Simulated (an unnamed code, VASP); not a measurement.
# One calculation of Y, two programs

```
CELL_PARAMETERS angstrom
0.00000 2.90340 6.22117
1.87948 0.00000 6.22117
1.87948 2.90340 0.00000
ATOMIC_POSITIONS crystal
Y 0.86134 0.86134 0.13866
Y 0.13866 0.13866 0.86134
```

Alike in both runs: task relaxation of cell and atoms; functional r2SCAN; k mesh 6 × 6 × 6; occupations gaussian, width 0.1 eV; no spin polarisation.

|  | VASP | unnamed code |
| --- | --- | --- |
| version | VASP 6.6.1 | unnamed code |
| potentials or method | VASP PAW PBE potentials, release 64 (Y_sv) | scalar-relativistic, plane waves, PAW |
| plane-wave cutoff (eV) | 600 | 500 |
| valence electrons in the cell | 22 | 22 |

|  | VASP | unnamed code | unnamed code less VASP |
| --- | --- | --- | --- |
| gap on the k mesh at the Fermi level, each at its own relaxed structure (eV) | none | none | - |
| relaxed volume (Å³/atom) | 33.84 | 33.83 | -0.013 |
| relaxed length of the cell vector where the two differ most in proportion (Å) | 3.444 | 3.442 | -0.0025 |

VASP's potentials were made for PBE, not for r2SCAN. A gap of «none» marks a metal or a gap that the smearing closes.
